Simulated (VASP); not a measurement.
# BP (F-43m) in VASP: a series of runs

Runs on BP. Level: PBE. Tasks: single point.

Everything below comes from runs of VASP 6.6.1. Logs are shortened: lines on timing, memory, paths and dates and some standing lists are left out, and cuts for length are marked.

## Step 1: The cell of the first run

The structure is cubic, space group F-43m (No. 216). The conventional cell has a = 4.455 Å, b = 4.455 Å, c = 4.455 Å, α = 90.00°, β = 90.00°, γ = 90.00°. Within 2.6 Å of B (site symmetry -43m) lie 4 P at 1.93 Å. P (site symmetry -43m) has 4 B at 1.93 Å within 2.6 Å.

## Step 2: Single point, PBE (11.06 Å³/atom)

Contents of INCAR:

```
SYSTEM = BP
PREC = Accurate
ENCUT = 500
EDIFF = 1E-6
ISMEAR = 0
SIGMA = 0.02
LREAL = .False.
LASPH = .True.
NELM = 120
ALGO = Normal
ISIF = 2
LWAVE = .False.
LCHARG = .False.
GGA = PE
NBANDS = 11
GGA_COMPAT = .False.
```

Contents of KPOINTS:

```
Automatic mesh
0
Gamma
  14 14 14
  0 0 0
```

Contents of POSCAR:

```
BP
1.0
    0.0000000000      2.2277147240      2.2277147240
    2.2277147240      0.0000000000      2.2277147240
    2.2277147240      2.2277147240      0.0000000000
B P
1 1
Direct
    0.0000000000      0.0000000000      0.0000000000
    0.2500000000      0.2500000000      0.2500000000
```

Potentials or basis: VASP PAW PBE potentials, release 64 (B, P).

The run is started by

```
$ cat potpaw_PBE.64/B/POTCAR potpaw_PBE.64/P/POTCAR > POTCAR
$ mpirun -np 1 vasp_std > vasp.out
```

OUTCAR:

```text
SYSTEM = BP
   PREC = Accurate
   ENCUT = 500
   EDIFF = 1E-6
   ISMEAR = 0
   LREAL = .False.
   LASPH = .True.
   NELM = 120
   ISIF = 2
   GGA = PE

 ion  position               nearest neighbor table
   1  0.000  0.000  0.000-   2 1.93   2 1.93   2 1.93   2 1.93
   2  0.250  0.250  0.250-   1 1.93   1 1.93   1 1.93   1 1.93

  LATTYP: Found a face centered cubic cell.
 ALAT       =     4.4554294480

  Lattice vectors:

 A1 = (   0.0000000000,   2.2277147240,   2.2277147240)
 A2 = (   2.2277147240,   0.0000000000,   2.2277147240)
 A3 = (   2.2277147240,   2.2277147240,   0.0000000000)

Analysis of symmetry for initial positions (statically):
=====================================================================
 Subroutine PRICEL returns:
 Original cell was already a primitive cell.

 Routine SETGRP: Setting up the symmetry group for a
 face centered cubic supercell.

 Subroutine GETGRP returns: Found 24 space group operations
 (whereof 24 operations were pure point group operations)
 out of a pool of 48 trial point group operations.

The static configuration has the point symmetry T_d .

Analysis of symmetry for dynamics (positions and initial velocities):
=====================================================================
 Subroutine PRICEL returns:
 Original cell was already a primitive cell.

 Routine SETGRP: Setting up the symmetry group for a
 face centered cubic supercell.

 Subroutine GETGRP returns: Found 24 space group operations
 (whereof 24 operations were pure point group operations)
 out of a pool of 48 trial point group operations.

The dynamic configuration has the point symmetry T_d .

 Subroutine INISYM returns: Found 24 space group operations
 (whereof 24 operations are pure point group operations),
 and found     1 'primitive' translations

----------------------------------------------------------------------------------------

                                     Primitive cell

  volume of cell :      22.1110

  direct lattice vectors                    reciprocal lattice vectors
     0.000000000  2.227714724  2.227714724    -0.224445255  0.224445255  0.224445255
     2.227714724  0.000000000  2.227714724     0.224445255 -0.224445255  0.224445255
     2.227714724  2.227714724  0.000000000     0.224445255  0.224445255 -0.224445255

  length of vectors
     3.150464376  3.150464376  3.150464376     0.388750586  0.388750586  0.388750586

  position of ions in fractional coordinates (direct lattice)
     0.000000000  0.000000000  0.000000000
     0.250000000  0.250000000  0.250000000

  ion indices of the primitive-cell ions
   primitive index   ion index
                 1           1
                 2           2

----------------------------------------------------------------------------------------

 KPOINTS: Automatic mesh

Automatic generation of k-mesh.
 Grid dimensions read from file:
 generate k-points for:   14   14   14

 Generating k-lattice:

  Cartesian coordinates                     Fractional coordinates (reciprocal lattice)
    -0.016031804  0.016031804  0.016031804     0.071428571  0.000000000  0.000000000
     0.016031804 -0.016031804  0.016031804     0.000000000  0.071428571  0.000000000
     0.016031804  0.016031804 -0.016031804     0.000000000  0.000000000  0.071428571

  Length of vectors
     0.027767899  0.027767899  0.027767899

  Shift w.r.t. Gamma in fractional coordinates (k-lattice)
     0.000000000  0.000000000  0.000000000

 Subroutine IBZKPT returns following result:
 ===========================================

 Found    104 irreducible k-points:

 Following reciprocal coordinates:
            Coordinates               Weight
  0.000000  0.000000  0.000000      1.000000
  0.071429  0.000000  0.000000      8.000000
  0.142857  0.000000  0.000000      8.000000
  0.214286  0.000000  0.000000      8.000000
  0.285714  0.000000  0.000000      8.000000
  0.357143  0.000000  0.000000      8.000000
[... 16 lines left out ...]
  0.214286  0.142857  0.000000     24.000000
  0.285714  0.142857  0.000000     24.000000
 [... further k-points ...]
   k-points           NKPTS =    104   k-points in BZ     NKDIM =    104   number of bands    NBANDS=     11
   number of dos      NEDOS =    301   number of ions     NIONS =      2
   total plane-waves  NPLWV =  13824
   dimension x,y,z NGX =    24 NGY =   24 NGZ =   24
   dimension x,y,z NGXF=    48 NGYF=   48 NGZF=   48
   ions per type =               1   1
   NGX,Y,Z   is equivalent  to a cutoff of  12.66, 12.66, 12.66 a.u.
   NGXF,Y,Z  is equivalent  to a cutoff of  25.33, 25.33, 25.33 a.u.
 SYSTEM =  BP
   PREC   = accura    normal or accurate (medium, high low for compatibility)
   ISTART =      0    job   : 0-new  1-cont  2-samecut
   ICHARG =      2    charge: 1-file 2-atom 10-const
   ISPIN  =      1    spin polarized calculation?
   LNONCOLLINEAR =      F non collinear calculations
   LSORBIT =      F    spin-orbit coupling
   LASPH  =      T    aspherical Exc in radial PAW
   ENCUT  =  500.0 eV  36.75 Ry    6.06 a.u.   5.74  5.74  5.74*2*pi/ulx,y,z
   NELM   =    120;   NELMIN=  2; NELMDL= -5     # of ELM steps
   EDIFF  = 0.1E-05   stopping-criterion for ELM
   LREAL  =      F    real-space projection
   EDIFFG = 0.1E-04   stopping-criterion for IOM
   NSW    =      0    number of steps for IOM
   IBRION =     -1    ionic relax: 0-MD 1-quasi-New 2-CG
   NFREE  =      0    steps in history (QN), initial steepest desc. (CG)
   ISIF   =      2    stress and relaxation
   ISYM   =      2    0-nonsym 1-usesym 2-fastsym
   POTIM  = 0.5000    time-step for ionic-motion
   TEBEG  =    0.0;   TEEND  =   0.0 temperature during run
   PSTRESS=    0.0 pullay stress
   NELECT =       8.0000    total number of electrons
   NUPDOWN=      -1.0000    fix difference up-down
   EMIN   =  10.00;   EMAX   =-10.00  energy-range for DOS
   EFERMI =   0.00;   METHOD = LEGACY
   ISMEAR =     0;   SIGMA  =   0.02  broadening in eV -4-tet -1-fermi 0-gaus
   EFERMI_NEDOS =   21; number of points for ismear=-14 and -15
   IALGO  =     38    algorithm
   IMIX   =      4    mixing-type and parameters
     AMIX     =   0.40;   BMIX     =  1.00
     AMIX_MAG =   1.60;   BMIX_MAG =  1.00
  volume/ion in A,a.u.               =      11.06        74.61
  Fermi-wavevector in a.u.,A,eV,Ry     =   1.166546  2.204453 18.515215  1.360830
  Thomas-Fermi vector in A             =   2.303058
   LORBIT       =      0    0 simple, 1 ext, 2 COOP (PROOUT), +10 PAW based schemes
   GGA     = PE    functional components
   LHFCALC =     F    Hartree Fock is set to
   AEXX    =    0.0000 exact exchange contribution
   IVDW    =     0    specifies the selected vdW correction
   LEPSILON=     F    determine dielectric tensor
   LRPA    =     F    only Hartree local field effects (RPA)
 non-spin polarized calculation
 Gauss-broadening in eV      SIGMA  =   0.02
  energy-cutoff  :      500.00
  volume of cell :       22.11
 maximum number of plane-waves:       570
   NGX = 11   NGY = 11   NGZ = 11

 number of electron       8.0000001 magnetization

 Free energy of the ion-electron system (eV)
  ---------------------------------------------------
  ext. energy  EPLUGINS =         0.00000000
  ---------------------------------------------------
  free energy    TOTEN  =       -12.88511315 eV

  energy without entropy =      -12.88511315  energy(sigma->0) =      -12.88511315

 E-fermi :   8.2874     XC(G=0): -11.1460

 val. band max:        8.0967264539   @ k =   0.0000   0.0000   0.0000
 cond. band min:       9.2502496900   @ k =   0.4286   0.4286   0.0000
 fundamental gap:      1.1535232361
 Fermi energy:         8.2874446901

 k-point     1 :       0.0000    0.0000    0.0000
  band No.  band energies     occupation
      1      -7.8636      2.00000
      2       8.0967      2.00000
      3       8.0967      2.00000
      4       8.0967      2.00000
      5      11.5849      0.00000
      6      11.5849      0.00000
      7      11.5849      0.00000
      8      16.3237      0.00000
      9      19.9957      0.00000
     10      20.3867      0.00000
     11      20.3867      0.00000

 k-point     2 :       0.0714    0.0000    0.0000
  band No.  band energies     occupation
      1      -7.7673      2.00000
      2       7.3383      2.00000
      3       7.9273      2.00000
      4       7.9273      2.00000
      5      11.8194      0.00000
      6      11.8194      0.00000
      7      11.9007      0.00000
      8      16.5663      0.00000
      9      19.9517      0.00000
     10      19.9517      0.00000
     11      20.3165      0.00000

 k-point     3 :       0.1429    0.0000    0.0000
  band No.  band energies     occupation
      1      -7.4800      2.00000
      2       5.7543      2.00000
      3       7.5439      2.00000
      4       7.5439      2.00000
      5      12.2636      0.00000
      6      12.3454      0.00000
      7      12.3454      0.00000
      8      17.1968      0.00000
      9      19.2884      0.00000
     10      19.2884      0.00000
     11      21.0697      0.00000

 k-point     4 :       0.2143    0.0000    0.0000
  band No.  band energies     occupation
      1      -7.0072      2.00000
      2       3.9705      2.00000
      3       7.1247      2.00000
      4       7.1247      2.00000
      5      12.3748      0.00000
      6      12.8330      0.00000
      7      12.8330      0.00000
      8      17.9203      0.00000
      9      19.0472      0.00000
     10      19.0472      0.00000
     11      21.5265      0.00000
[... 239 lines left out ...]
 k-point    22 :       0.1429    0.1429    0.0000
  band No.  band energies     occupation
      1      -7.3517      2.00000
      2       6.6027      2.00000
      3       6.6027      2.00000
      4       6.6339      2.00000
      5      10.7667      0.00000
      6      13.6433      0.00000
      7      13.6433      0.00000
      8      15.8044      0.00000
      9      19.0064      0.00000
     10      20.9375      0.00000
     11      21.5995      0.00000

 k-point    23 :       0.2143    0.1429    0.0000
  band No.  band energies     occupation
      1      -7.0034      2.00000
      2       5.1544      2.00000
      3       6.1392      2.00000
      4       6.5217      2.00000
      5      10.7848      0.00000
      6      14.2162      0.00000
      7      14.3597      0.00000
      8      15.1168      0.00000
      9      19.6290      0.00000
     10      21.0046      0.00000
     11      22.4202      0.00000

 k-point    24 :       0.2857    0.1429    0.0000
  band No.  band energies     occupation
      1      -6.4743      2.00000
      2       3.4984      2.00000
      3       5.7866      2.00000
      4       6.1171      2.00000
      5      11.1612      0.00000
      6      14.4232      0.00000
      7      14.7814      0.00000
      8      14.9020      0.00000
      9      20.4750      0.00000
     10      21.2202      0.00000
     11      22.9354      0.00000

 [... further k-points ...]

------------------------ aborting loop because EDIFF is reached ----------------------------------------

  FORCE on cell =-STRESS in cart. coord.  units (eV):
  Direction    XX          YY          ZZ          XY          YZ          ZX
  --------------------------------------------------------------------------------------
  -------------------------------------------------------------------------------------
  Total        1.5179132      1.5179132      1.5179132      0.0000000      0.0000000     -0.0000000
  in kB      109.9888840    109.9888840    109.9888840      0.0000000      0.0000000     -0.0000000
  external PRESSURE =     109.9888840 kB  Pullay stress =       0.0000000 kB

 VOLUME and BASIS-vectors are now :
 -----------------------------------------------------------------------------
  energy-cutoff  :      500.00
  volume of cell :       22.11
      direct lattice vectors                 reciprocal lattice vectors
     0.000000000  2.227714724  2.227714724    -0.224445255  0.224445255  0.224445255
     2.227714724  0.000000000  2.227714724     0.224445255 -0.224445255  0.224445255
     2.227714724  2.227714724  0.000000000     0.224445255  0.224445255 -0.224445255

 POSITION                                       TOTAL-FORCE (eV/Angst)
 -----------------------------------------------------------------------------------
      0.00000      0.00000      0.00000         0.000000      0.000000      0.000000
      1.11386      1.11386      1.11386        -0.000000     -0.000000     -0.000000
 -----------------------------------------------------------------------------------
    total drift:                                0.000000      0.000000      0.000000

  FREE ENERGIE OF THE ION-ELECTRON SYSTEM (eV)
  ---------------------------------------------------
  free  energy   TOTEN  =       -12.8851131459 eV

  energy  without entropy=      -12.8851131459  energy(sigma->0) =      -12.88511315
```

Run time: 13 s. Hardware: 1 thread of Intel Xeon 8481C, shared host; peak memory 0.14 GiB.

What came out:

- Free energy: -12.8851 eV
- Pressure: 11.0 GPa
- Band gap on the k mesh: 1.15 eV (least direct gap 3.49 eV)

Caveat: the cell stands under pressure. A k mesh can miss the band edges.

[end of part 1 of 2]
